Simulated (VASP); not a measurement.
Wanted: the native input for a VASP 6.6.1 run.

- Task: single point
- Functional: PBE
- Potentials or basis: VASP PAW PBE potentials, release 64 (Bi_d, Te)
- Cutoff: 500 eV
- k mesh: 4 × 4 × 4
- Occupations: gaussian, width 0.2 eV
- Spin: no spin polarisation
- Dipole correction: no
- Further INCAR settings: ALGO = Normal; EDIFF = 1e-06; NBANDS = 24

The structure of BiTe3 lies in POSCAR:

```
BiTe3
1.0
    6.0877364403      0.0000000000      0.0000000000
   -3.0438682202      5.2721344089      0.0000000000
    0.0000000000      0.0000000000      4.2457474795
Bi Te
1 3
Direct
    0.0000000000      0.0000000000      0.0000000000
    0.5000000000      0.0000000000      0.5000000000
    0.0000000000      0.5000000000      0.5000000000
    0.5000000000      0.5000000000      0.5000000000
```

The cell was generated, and may not be a known phase.

These files were run (other wordings do the same):

INCAR

```
PREC = Accurate
ENCUT = 500
EDIFF = 1E-6
ISMEAR = 0
SIGMA = 0.2
LREAL = F
LASPH = T
NELM = 120
ALGO = Normal
ISIF = 2
LWAVE = F
LCHARG = F
GGA = PE
NBANDS = 24
GGA_COMPAT = F
```

KPOINTS

```
regular mesh
0
Gamma
  4 4 4
```

Potentials or basis: VASP PAW PBE potentials, release 64 (Bi_d, Te).

Command:

```bash
$ cat potpaw_PBE.64/Bi_d/POTCAR potpaw_PBE.64/Te/POTCAR > POTCAR
$ mpirun -np 1 vasp_std > vasp.out
```

It gave:

```yaml
Pressure: -0.1 GPa
Band_gap_on_the_k_mesh: zero (an odd number of electrons rules out a gap without spin polarisation)
```

Caveat: the k points lie up to 0.37 Å⁻¹ apart, too coarse for converged energies and pressures of a metal; spin-orbit coupling is left out, which moves the levels of the heavy elements; an odd number of electrons without spin polarisation forces a metal; a magnetic or distorted state may lie lower.

Run time: 51 s on 1 thread of Intel(R) Xeon(R) Processor (Emerald Rapids), with other jobs on the host, peak memory 0.26 GiB.
